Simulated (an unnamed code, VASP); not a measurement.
## One calculation of NaF, two programs

```
Na F
1.0
     0.00000    2.31471    2.31471
     2.31471    0.00000    2.31471
     2.31471    2.31471    0.00000
Na F
1 1
Direct
  0.00000 0.00000 0.00000
  0.50000 0.50000 0.50000
```

Alike in both runs: functional PBEsol; k mesh 8 × 8 × 8; occupations gaussian, width 0.02 eV; no spin polarisation.

The unnamed code relaxed the structure, and its values are those at the end. VASP's run is a single point on that final structure, the one shown.

|  | VASP | unnamed code |
| --- | --- | --- |
| version | VASP 6.6.1 | unnamed code |
| potentials or method | VASP PAW PBE potentials, release 64 (Na_pv, F) | scalar-relativistic, plane waves, PAW |
| plane-wave cutoff (eV) | 600 | 420 |
| valence electrons in the cell | 14 | 16 |

VASP gave:

* gap on the k mesh at the Fermi level (eV): 6.18
* least direct gap on the mesh (eV): 6.18
* pressure (GPa): -0.2

Question: What did the unnamed code give for the same quantities?

Answer: gap on the k mesh at the Fermi level (eV): 6.20; least direct gap on the mesh (eV): 6.20; pressure (GPa): 0.0.

VASP's potentials were made for PBE, not for PBEsol. VASP's potentials hold 14 valence electrons a cell and the unnamed code's 16, so a difference there can come from the potentials and not from the codes.
